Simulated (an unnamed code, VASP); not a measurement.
# Ir in VASP and in the unnamed code

```
CELL_PARAMETERS angstrom
2.72909 0.00000 0.00000
-1.36455 2.36346 0.00000
0.00000 0.00000 4.42764
ATOMIC_POSITIONS crystal
Ir 0.33333 0.66667 0.25000
Ir 0.66667 0.33333 0.75000
```

Alike in both runs: functional r2SCAN; k mesh 13 × 13 × 7; occupations fermi-dirac, width 0.1 eV; no spin polarisation.

The unnamed code relaxed the structure, and its values are those at the end. VASP's run is a single point on that final structure, the one shown.

```csv
,VASP,unnamed code
version,VASP 6.6.1,unnamed code
potentials or method,"VASP PAW PBE potentials, release 64 (Ir_sv_GW)","plane waves (500 eV) with PAW, scalar-relativistic"
plane-wave cutoff (eV),620,500
valence electrons in the cell,34,34
```

```csv
,VASP,unnamed code,unnamed code less VASP
pressure (GPa),-0.9,0.0,+0.93
```

VASP's potentials were made for PBE, not for r2SCAN.

Neither program's run includes spin-orbit coupling.

Run times:

|  | VASP | unnamed code |
| --- | --- | --- |
| wall time | not given | 49 s |
| run on | 1 core | 1 thread |
| processor | Intel Xeon 6975P-C (Granite Rapids) | Intel Xeon Platinum 8259CL (Skylake/Cascade Lake) |
| launch command | `mpirun -np 1 vasp_std > vasp.out` | `dft run input.yaml --threads 1 --pin off --max-ram 3584MiB --backend cpu --events-out ev --progress --plain --runs-dir out` |

Each time is that of a single run on a shared host, so it is rough. The unnamed code's time covers its whole relaxation, of 6 steps. The unnamed code was a development build. These times show the scale of the cost.
